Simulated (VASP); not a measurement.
# Mg32O32F (a cell with a defect) in VASP: single point with PBEsol

Aim: the single point of Mg32O32F (a cell with a defect) with PBEsol.

All numbers are computed with VASP 6.6.1; they aren't measurements. Logs are shortened: lines on timing, memory, paths and dates and some standing lists are left out, and cuts for length are marked.

### 1 The cell of the first run

The cell holds a defect, 65 atoms: a = 8.429 Å, b = 8.429 Å, c = 8.429 Å, α = 90.00°, β = 90.00°, γ = 90.00°.

### 2 Single point, PBEsol, collinear spin

INCAR

```
SYSTEM = Mg32O32F
ALGO = Normal ; EDIFF = 1E-7
ENCUT = 520 ; GGA = PS
ISIF = 2 ; ISMEAR = -1
ISPIN = 2 ; LASPH = .TRUE.
LCHARG = .FALSE. ; LORBIT = 11
LREAL = Auto ; LUSENCCL = .FALSE.
LWAVE = .FALSE. ; MAGMOM = 0 0 0 0.111 0 0 0 0 0 0 0 0 0 0.111 0 0 0 0 0 0 0 0 0.111 0 0.111 0 0 0 0 0 0 0 0 0 0 0 0 0 0 0.111 0 0.111 0 0 0 0 0 0 0 0 0.111 0 0 0 0 0 0 0 0 0 0.111 0 0 0 0.111
NBANDS = 174 ; NELM = 150
PREC = Accurate ; SIGMA = 0.05
```

KPOINTS

```
k-points
0
G
  3 3 3
  0 0 0
```

POSCAR

```
Mg32O32F
1.0
    8.4288080000      0.0000000000      0.0000000000
    0.0000000000      8.4288080000      0.0000000000
    0.0000000000      0.0000000000      8.4288080000
O Mg F
32 32 1
Direct
    0.2483750000      0.9976550000      0.0009610000
    0.2480380000      0.9962990000      0.5018360000
    0.2493320000      0.4980320000      0.0029780000
    0.2369070000      0.5012610000      0.5129450000
    0.7490820000      0.0003100000      0.0008610000
    0.7489880000      0.9977040000      0.5015280000
    0.7581890000      0.4981890000      0.9916440000
    0.7467150000      0.4980750000      0.5005130000
    0.9979150000      0.2481010000      0.0009610000
    0.9965670000      0.2477720000      0.5018310000
    0.0005730000      0.7488320000      0.0008550000
    0.9979670000      0.7487290000      0.5015290000
    0.4982920000      0.2490590000      0.0029650000
    0.5015100000      0.2366250000      0.5129560000
    0.4984470000      0.7579410000      0.9916390000
    0.4983350000      0.7464670000      0.5005010000
    0.9981520000      0.9978920000      0.2513550000
    0.9985510000      0.9982870000      0.7513590000
    0.9980650000      0.4983360000      0.2512940000
    0.9979950000      0.4983070000      0.7518510000
    0.4986050000      0.9977940000      0.2512880000
    0.4985680000      0.9977340000      0.7518530000
    0.5537810000      0.5535090000      0.1948360000
    0.4985870000      0.4983210000      0.7519030000
    0.2373600000      0.2370890000      0.2479710000
    0.2480110000      0.2477390000      0.7533270000
    0.2495090000      0.7463850000      0.2516160000
    0.2483970000      0.7487000000      0.7519490000
    0.7466450000      0.2492260000      0.2516180000
    0.7489580000      0.2481240000      0.7519520000
    0.7581940000      0.7579390000      0.2517590000
    0.7490610000      0.7488060000      0.7493190000
    0.9984770000      0.9982170000      0.0005190000
    0.9985530000      0.9982900000      0.5021700000
    0.9993100000      0.4987090000      0.9975100000
    0.9970740000      0.4980380000      0.5053380000
    0.4989700000      0.9990530000      0.9975150000
    0.4983010000      0.9968040000      0.5053420000
    0.4985390000      0.4982710000      0.9852060000
    0.5008980000      0.5006470000      0.5195880000
    0.2464740000      0.2462150000      0.0028610000
    0.2497050000      0.2494260000      0.5002710000
    0.2504710000      0.7496930000      0.0000030000
    0.2465290000      0.7466450000      0.5032660000
    0.7499540000      0.2502000000      0.0000080000
    0.7469020000      0.2462650000      0.5032690000
    0.7480370000      0.7477740000      0.0019080000
    0.7500750000      0.7498100000      0.4994370000
    0.2444710000      0.9969950000      0.2515610000
    0.2476480000      0.9982140000      0.7513680000
    0.2312520000      0.5000790000      0.2492950000
    0.2442780000      0.4980290000      0.7527380000
    0.7525450000      0.9990150000      0.2509690000
    0.7494790000      0.9982330000      0.7514390000
    0.7640240000      0.4988440000      0.2509660000
    0.7525920000      0.4987090000      0.7506540000
    0.9972590000      0.2442110000      0.2515610000
    0.9984770000      0.2473810000      0.7513670000
    0.9992740000      0.7522870000      0.2509660000
    0.9984930000      0.7492190000      0.7514390000
    0.5003310000      0.2309750000      0.2492910000
    0.4982930000      0.2440120000      0.7527430000
    0.4991140000      0.7637560000      0.2509630000
    0.4989730000      0.7523320000      0.7506540000
    0.4258900000      0.4256140000      0.3257070000
```

Potentials or basis: VASP PAW PBE potentials, release 64 (O, Mg, F).

Launch:

```console
$ cat potpaw_PBE.64/O/POTCAR potpaw_PBE.64/Mg/POTCAR potpaw_PBE.64/F/POTCAR > POTCAR
$ mpirun -np 1 vasp_std > vasp.out
```

OUTCAR:

```text
SYSTEM = Mg32O32F
   EDIFF = 1E-7
   ENCUT = 520
   GGA = PS
   ISIF = 2
   ISMEAR = -1
   ISPIN = 2
   LASPH = .TRUE.
   LORBIT = 11
   LREAL = Auto
   NELM = 150
   PREC = Accurate

 ion  position               nearest neighbor table
   1  0.248  0.998  0.001-  43 2.09  41 2.10  50 2.10  33 2.11  37 2.11  49 2.11
   2  0.248  0.996  0.502-  34 2.10  50 2.10  44 2.10  38 2.11  49 2.11  42 2.13
   3  0.249  0.498  0.003-  51 2.08  39 2.11  35 2.11  52 2.11  43 2.12  41 2.12
   4  0.237  0.501  0.513-  52 2.02  36 2.02  44 2.07  42 2.13  51 2.22  40 2.23
   5  0.749  0.000  0.001-  33 2.10  54 2.10  45 2.11  53 2.11  37 2.11  47 2.13
   6  0.749  0.998  0.502-  48 2.09  46 2.10  34 2.10  54 2.11  53 2.11  38 2.11
[... 14 lines left out ...]
  21  0.499  0.998  0.251-  61 1.97  63 1.97  37 2.14  53 2.14  38 2.14  49 2.14
  22  0.499  0.998  0.752-  64 2.07  37 2.07  62 2.08  38 2.08  54 2.11  50 2.11
  23  0.554  0.554  0.195-  65 1.88  39 1.89  55 1.89  63 1.89  51 2.79  61 2.79  40 2.81
  24  0.499  0.498  0.752-  40 1.96  39 1.97  56 2.14  64 2.14  52 2.14  62 2.14
  25  0.237  0.237  0.248-  49 2.02  57 2.02  41 2.07  42 2.13  61 2.22  51 2.22
  26  0.248  0.248  0.753-  50 2.10  58 2.10  41 2.10  62 2.11  52 2.11  42 2.13
  27  0.250  0.746  0.252-  51 2.08  63 2.11  59 2.11  49 2.11  43 2.12  44 2.12
  28  0.248  0.749  0.752-  43 2.09  44 2.10  50 2.10  60 2.11  64 2.11  52 2.11
  29  0.747  0.249  0.252-  61 2.08  55 2.11  53 2.11  57 2.11  45 2.12  46 2.12
  30  0.749  0.248  0.752-  45 2.09  46 2.10  58 2.10  54 2.11  56 2.11  62 2.11
  31  0.758  0.758  0.252-  53 2.03  59 2.03  48 2.09  47 2.11  63 2.18  55 2.18
  32  0.749  0.749  0.749-  54 2.10  60 2.10  48 2.11  64 2.11  56 2.11  47 2.13
  33  0.998  0.998  0.001-  18 2.10  11 2.10   5 2.10   9 2.11   1 2.11  17 2.11  41 2.96  59 2.96
                            53 2.96  57 2.96  49 2.96  54 2.97  60 2.97  58 2.97  50 2.97  45 2.98
  34  0.999  0.998  0.502-  18 2.10  10 2.10   2 2.10  12 2.10   6 2.10  17 2.11  49 2.96  57 2.96
                            48 2.96  59 2.96  53 2.96  58 2.97  50 2.97  60 2.97  54 2.97  44 2.98
  35  0.999  0.499  0.998-   7 2.03  20 2.07   3 2.11  11 2.11   9 2.11  19 2.14  51 2.89  55 2.91
                            52 2.92  56 2.94  60 2.96  58 2.97  45 2.97  41 2.98  47 2.98  43 2.99
  36  0.997  0.498  0.505-   4 2.02  20 2.08  10 2.11   8 2.11  12 2.11  19 2.14  55 2.91  56 2.92
                            51 2.92  52 2.95  58 2.96  60 2.96  44 2.97  48 2.97  42 2.99  46 2.99
[... 41 lines left out ...]
                            51 2.92  49 2.95  34 2.96  33 2.96  41 2.97  45 2.97  42 2.99  46 2.99
  58  0.998  0.247  0.751-  18 2.10  30 2.10  26 2.10  10 2.10   9 2.10  20 2.12  52 2.96  36 2.96
                            45 2.96  56 2.96  35 2.97  54 2.97  34 2.97  33 2.97  50 2.97  41 2.98
  59  0.999  0.752  0.251-  31 2.03  17 2.07  11 2.11  27 2.11  12 2.11  19 2.14  51 2.89  55 2.91
                            49 2.92  53 2.94  33 2.96  34 2.96  48 2.97  44 2.98  47 2.98  43 2.99
  60  0.998  0.749  0.751-  18 2.10  11 2.10  32 2.10  28 2.11  12 2.11  20 2.11  44 2.96  56 2.96
                            35 2.96  52 2.96  36 2.96  54 2.97  33 2.97  50 2.97  34 2.97  48 2.98
  61  0.500  0.231  0.249-  65 1.87  21 1.97  13 2.08  29 2.08  25 2.22  14 2.22  23 2.79  37 2.89
                            53 2.89  49 2.92  38 2.92  45 2.98  41 2.98  46 2.99  42 2.99  39 3.17
  62  0.498  0.244  0.753-  14 2.02  22 2.08  13 2.11  26 2.11  30 2.11  24 2.14  39 2.90  37 2.92
                            40 2.92  38 2.95  50 2.96  54 2.96  46 2.97  45 2.97  42 2.99  41 2.99
  63  0.499  0.764  0.251-  23 1.89  21 1.97  16 2.11  27 2.11  31 2.18  15 2.19  38 2.91  49 2.91
                            53 2.91  37 2.91  47 2.97  48 2.98  43 2.98  44 3.01  55 3.16  39 3.17
  64  0.499  0.752  0.751-  15 2.03  22 2.07  32 2.11  16 2.11  28 2.11  24 2.14  40 2.88  39 2.91
                            38 2.92  37 2.94  54 2.96  50 2.96  43 2.97  44 2.98  47 2.98  48 2.99
  65  0.426  0.426  0.326-  40 1.86  61 1.87  51 1.87  23 1.88  42 2.56

  LATTYP: Found a simple cubic cell.
 ALAT       =     8.4288080000

  Lattice vectors:

 A1 = (   8.4288080000,   0.0000000000,   0.0000000000)
 A2 = (   0.0000000000,   8.4288080000,   0.0000000000)
 A3 = (   0.0000000000,   0.0000000000,   8.4288080000)

Analysis of symmetry for initial positions (statically):
=====================================================================
 Subroutine PRICEL returns:
 Original cell was already a primitive cell.

 Routine SETGRP: Setting up the symmetry group for a
 simple cubic supercell.

 Subroutine GETGRP returns: Found  1 space group operations
 (whereof  1 operations were pure point group operations)
 out of a pool of 48 trial point group operations.

The static configuration has the point symmetry C_1 .

Analysis of symmetry for dynamics (positions and initial velocities):
=====================================================================
 Subroutine PRICEL returns:
 Original cell was already a primitive cell.

 Routine SETGRP: Setting up the symmetry group for a
[... 252 lines left out ...]
   IALGO  =     38    algorithm
   IMIX   =      4    mixing-type and parameters
     AMIX     =   0.40;   BMIX     =  1.00
     AMIX_MAG =   1.60;   BMIX_MAG =  1.00
  volume/ion in A,a.u.               =       9.21        62.17
  Fermi-wavevector in a.u.,A,eV,Ry     =   1.244402  2.351578 21.069105  1.548536
  Thomas-Fermi vector in A             =   2.378670
   LORBIT       =     11    0 simple, 1 ext, 2 COOP (PROOUT), +10 PAW based schemes
   GGA     = PS    functional components
   LHFCALC =     F    Hartree Fock is set to
   AEXX    =    0.0000 exact exchange contribution
   IVDW    =     0    specifies the selected vdW correction
   LEPSILON=     F    determine dielectric tensor
   LRPA    =     F    only Hartree local field effects (RPA)
 spin polarized calculation
  energy-cutoff  :      520.00
  volume of cell :      598.82
 maximum number of plane-waves:     16180
   NGX = 31   NGY = 31   NGZ = 31

 number of electron     262.9999999 magnetization       1.0000258

 Free energy of the ion-electron system (eV)
  ---------------------------------------------------
  ext. energy  EPLUGINS =         0.00000000
  ---------------------------------------------------
  free energy    TOTEN  =      -400.12954002 eV

  energy without entropy =     -400.12953840  energy(sigma->0) =     -400.12953921

 E-fermi :   4.2617     XC(G=0): -11.3638

 val. band max:        3.6354251220   @ k =   0.0000   0.0000   0.0000
 cond. band min:       4.9165664041   @ k =  -0.3333  -0.3333   0.3333
 fundamental gap:      1.2811412821
 Fermi energy:         4.2617196922

 spin component 1

 k-point     1 :       0.0000    0.0000    0.0000
  band No.  band energies     occupation
      1     -20.4611      1.00000
      2     -14.1437      1.00000
      3     -13.7559      1.00000
      4     -13.4634      1.00000
      5     -13.4573      1.00000
      6     -13.3281      1.00000
[... 2033 lines left out ...]
    142      11.9568      0.00000
    143      12.1055      0.00000
 Fermi energy:         4.2617196922

 spin component 2

 k-point     1 :       0.0000    0.0000    0.0000
  band No.  band energies     occupation
      1     -20.1415      1.00000
      2     -14.0801      1.00000
      3     -13.4603      1.00000
      4     -13.4539      1.00000
      5     -13.3430      1.00000
      6     -13.3240      1.00000
[... 2033 lines left out ...]
    142      11.9596      0.00000
    143      12.1101      0.00000
 [bands above 143 left out]

------------------------ aborting loop because EDIFF is reached ----------------------------------------

  FORCE on cell =-STRESS in cart. coord.  units (eV):
  Direction    XX          YY          ZZ          XY          YZ          ZX
  --------------------------------------------------------------------------------------
  -------------------------------------------------------------------------------------
  Total       15.0543453     15.0586095     15.5408636      2.2962459     -2.2477212     -2.2528092
  in kB       40.2785635     40.2899726     41.5802646      6.1437069     -6.0138771     -6.0274902
  external PRESSURE =      40.7162669 kB  Pullay stress =       0.0000000 kB

 VOLUME and BASIS-vectors are now :
 -----------------------------------------------------------------------------
  energy-cutoff  :      520.00
  volume of cell :      598.82
      direct lattice vectors                 reciprocal lattice vectors
     8.428808000  0.000000000  0.000000000     0.118640738  0.000000000  0.000000000
     0.000000000  8.428808000  0.000000000     0.000000000  0.118640738  0.000000000
     0.000000000  0.000000000  8.428808000     0.000000000  0.000000000  0.118640738

 POSITION                                       TOTAL-FORCE (eV/Angst)
 -----------------------------------------------------------------------------------
      2.09351      8.40904      0.00810        -0.002261      0.000622      0.005028
      2.09066      8.39761      4.22988        -0.004220      0.001549     -0.006276
      2.10157      4.19782      0.02510        -0.002430     -0.006835      0.003536
      1.99684      4.22503      4.32351         0.002623      0.012665     -0.005580
      6.31387      0.00261      0.00726        -0.004029      0.003542      0.010266
      6.31308      8.40946      4.22728        -0.000937     -0.002469     -0.000386
[... 57 lines left out ...]
      4.20575      6.34126      6.32712         0.001084      0.005928      0.007136
      3.58975      3.58742      2.74532        -0.017602     -0.017634     -0.055761
 -----------------------------------------------------------------------------------
    total drift:                                0.000378      0.009658     -0.011932

  FREE ENERGIE OF THE ION-ELECTRON SYSTEM (eV)
  ---------------------------------------------------
  free  energy   TOTEN  =      -400.1295400247 eV

  energy  without entropy=     -400.1295383999  energy(sigma->0) =     -400.12953921

 total charge

# of ion       s       p       d       tot
------------------------------------------
    1        1.538   3.543   0.000   5.081
    2        1.537   3.538   0.000   5.075
    3        1.537   3.538   0.000   5.075
    4        1.540   3.548   0.000   5.088
    5        1.537   3.539   0.000   5.076
    6        1.538   3.543   0.000   5.081
[... 57 lines left out ...]
   64        0.153   0.188   0.084   0.425
   65        1.756   4.437   0.000   6.193
--------------------------------------------------
tot         55.917 123.744   2.673 182.334

 magnetization (x)

# of ion       s       p       d       tot
------------------------------------------
    1        0.000   0.001   0.000   0.001
    2       -0.000   0.000   0.000   0.000
    3       -0.000   0.001   0.000   0.001
    4        0.000   0.011   0.000   0.011
    5       -0.000  -0.000   0.000  -0.000
    6        0.000   0.001   0.000   0.001
[... 57 lines left out ...]
   64        0.000   0.000   0.000   0.000
   65        0.005   0.161   0.000   0.166
--------------------------------------------------
tot          0.015   0.861   0.001   0.876
```

It took 8.5 min on 1 × NVIDIA H100 80GB with 1 thread of AMD EPYC 7R13 (Zen 3), shared host; peak memory 2.8 GiB.

What came out:

```yaml
Free_energy: -400.1295 eV
Pressure: 4.1 GPa
Largest_force: 0.061 eV/Å
Band_gap_on_the_k_mesh: 1.28 eV
Net_moment: 1.00 μB per cell
Site_moments: O +0.00, +0.01, -0.00, +0.04, +0.56 (each value once); Mg +0.00, -0.00 (each value once); F +0.17 μB
Valence_electrons_inside_the_program's_atomic_spheres: O 5.08, 5.09, 5.10, 5.03, 5.07 (each value once); Mg 0.41, 0.42, 0.46, 0.44, 0.39, 0.40 (each value once); F 6.19
```

Forces on the atoms (eV/Å):
```
O   -0.002  0.001  0.005
O   -0.004  0.002 -0.006
O   -0.002 -0.007  0.004
O    0.003  0.013 -0.006
O   -0.004  0.004  0.010
O   -0.001 -0.002  0.000
O    0.000 -0.002  0.011
O    0.005  0.000 -0.003
O    0.000  0.001  0.005
O    0.002 -0.003 -0.005
O    0.003 -0.006  0.010
O   -0.002 -0.003 -0.001
O   -0.007 -0.002  0.005
O    0.014  0.004 -0.007
O   -0.003 -0.004  0.012
O    0.002  0.004 -0.001
O   -0.001  0.000 -0.001
O   -0.003 -0.001  0.004
O   -0.005 -0.003  0.001
O    0.001 -0.003  0.002
O   -0.005 -0.004  0.001
O   -0.003  0.001  0.002
O   -0.002  0.000  0.033
O   -0.003 -0.002  0.006
O    0.011  0.011  0.019
O   -0.003 -0.002  0.005
O   -0.004  0.008 -0.002
O   -0.001 -0.005  0.002
O    0.009 -0.004 -0.001
O   -0.004  0.001  0.002
O   -0.008 -0.010 -0.016
O   -0.004 -0.006 -0.006
Mg   0.002  0.003 -0.005
Mg   0.000  0.000  0.002
Mg  -0.008  0.002 -0.009
Mg   0.011  0.002  0.012
Mg   0.001 -0.008 -0.010
Mg   0.002  0.011  0.011
Mg   0.008  0.009 -0.013
Mg  -0.015 -0.016 -0.014
Mg  -0.001 -0.001 -0.011
Mg   0.002  0.003  0.009
Mg   0.006  0.003 -0.004
Mg  -0.001 -0.005  0.004
Mg   0.003  0.006 -0.005
Mg  -0.005 -0.002  0.004
Mg  -0.001  0.000 -0.009
Mg   0.002  0.003  0.007
Mg   0.004 -0.008  0.000
Mg   0.010  0.002 -0.001
Mg   0.017  0.000  0.017
Mg  -0.008  0.002 -0.011
Mg  -0.006  0.007  0.000
Mg  -0.006  0.002 -0.004
Mg   0.012 -0.006 -0.005
Mg   0.006  0.001  0.007
Mg  -0.007  0.003  0.000
Mg   0.002  0.010 -0.001
Mg   0.007 -0.006  0.000
Mg   0.002 -0.005 -0.004
Mg   0.001  0.018  0.017
Mg   0.002 -0.009 -0.012
Mg  -0.006  0.013 -0.005
Mg   0.001  0.006  0.007
F   -0.018 -0.018 -0.056
```

Caveat: the PAW data sets were made with another functional, which shifts forces and pressure a little.
